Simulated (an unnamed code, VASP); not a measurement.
**GaN: VASP beside the unnamed code**

```xyz
2
Lattice="-0.0547 2.1171 2.1171 2.1171 -0.0547 2.1171 2.1171 2.1171 -0.0547" Properties=species:S:1:pos:R:3 pbc="T T T"
Ga    0.0000    0.0000    0.0000
N     2.0897    2.0897    2.0897
```

Change from the starting cell: epitaxial_111 strain +3.0%.

Alike in both runs: task single point; functional r2SCAN; k mesh 10 × 10 × 10; occupations fermi-dirac, width 0.02 eV; non-collinear spin, spin-orbit coupling.

|  | VASP | unnamed code |
| --- | --- | --- |
| version | VASP 6.6.1 | unnamed code |
| potentials or method | VASP PAW PBE potentials, release 64 (Ga_d, N) | plane waves, PAW |
| plane-wave cutoff (eV) | 520 | 500 |
| valence electrons in the cell | 18 | 18 |

The unnamed code gave:

| Item | Value |
| --- | --- |
| pressure (GPa) | -10.9 |
| traceless stress, the component that is largest in VASP (GPa) | 5.41 |

Estimate VASP's values.

pressure (GPa): -10.0; traceless stress, the component that is largest in VASP (GPa): 5.42.

VASP's potentials were made for PBE, not for r2SCAN. The functional is the same, so the differences come from potentials, cutoffs and numerics.

Time and hardware:

|  | VASP | unnamed code |
| --- | --- | --- |
| wall time | not given | 12 s |
| run on | 1 core | 2 threads |
| processor | Intel Xeon 6975P-C (Granite Rapids) | AMD EPYC 7R13 (Zen 3) |
| GPUs | none | 1 NVIDIA H100 GPU |
| launch command | `mpirun -np 1 vasp_ncl > vasp.out` | not recorded |

Each time is that of a single run on a shared host, so it is rough. A time includes anything else that the run computed. The unnamed code was a development build.
